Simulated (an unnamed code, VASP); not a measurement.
**BiB: VASP beside the unnamed code**

INCAR

```
PREC = Accurate
ENCUT = 600
EDIFF = 1E-6
ISMEAR = 0
SIGMA = 0.1
LREAL = F
LASPH = T
NELM = 60
ALGO = Normal
ISIF = 3
LWAVE = F
LCHARG = F
GGA = PE
IBRION = 2
NSW = 90
EDIFFG = -0.04
```

The input KPOINTS:

```
regular mesh
0
Gamma
  6 6 6
```

Contents of POSCAR:

```
BiB
1.0
    1.4847948678      0.8572467166      4.7293466160
   -1.4847948678      0.8572467166      4.7293466160
    0.0000000000     -1.7144934332      4.7293466160
B Bi
1 1
Direct
    0.5000000000      0.5000000000      0.5000000000
    0.0000000000      0.0000000000      0.0000000000
```

Input for the unnamed code:

```yaml
crystal:
  lattice:
    - [1.4847948678, 0.8572467166, 4.729346616]
    - [-1.4847948678, 0.8572467166, 4.729346616]
    - [0.0, -1.7144934332, 4.729346616]
  atoms:
    - { symbol: B, position: [0.5, 0.5, 0.5] }
    - { symbol: Bi, position: [0.0, 0.0, 0.0] }
basis:
  ecutwfc: 420
kpoints:
  mp_grid: { grid: [6, 6, 6] }
hamiltonian:
  xc: pbe
scf:
  occupations: { method: gaussian, width: 0.1 }
  lower_state_search: "off"
output:
  forces: true
  stress: true
  eigenvalues: true
relax:
  adjacent_minimum: "off"
  f_tol: 0.04
  max_steps: 70
  cell: { stress_tol: 0.4 }
```

Alike in both runs: task relaxation of cell and atoms; functional PBE; k mesh 6 × 6 × 6; occupations gaussian, width 0.1 eV; no spin polarisation.

|  | VASP | unnamed code |
| --- | --- | --- |
| version | VASP 6.6.1 | unnamed code |
| potentials or method | VASP PAW PBE potentials, release 64 (B, Bi_d) | scalar-relativistic, plane waves, PAW |
| plane-wave cutoff (eV) | 600 | 420 |
| valence electrons in the cell | 18 | 18 |

```csv
,VASP,unnamed code,unnamed code less VASP
"gap on the k mesh at the Fermi level, each at its own relaxed structure (eV)",none,none,-
relaxed volume (Å³/atom),18.49,18.44,-0.050
relaxed length of the cell vector where the two differ most in proportion (Å),3.755,3.743,-0.0124
```

A gap of «none» marks a metal or a gap that the smearing closes.

The k mesh is coarse, so the values compare programs but aren't converged. Spin-orbit coupling is off throughout.

Time and hardware:

|  | VASP | unnamed code |
| --- | --- | --- |
| wall time | not given | 18 s |
| run on | 1 core | 1 thread |
| processor | Intel Xeon Platinum 8275CL (Skylake/Cascade Lake) | Arm Neoverse V2 |
| launch command | `mpirun -np 1 vasp_std > vasp.out` | `dft run input.yaml --threads 1 --pin off --max-ram 2560MiB --backend cpu --events-out ev --progress --plain --runs-dir out` |

Each run was timed once on a shared host, so it is rough. The unnamed code's time covers its whole relaxation, of 16 steps. The unnamed code was a development build.
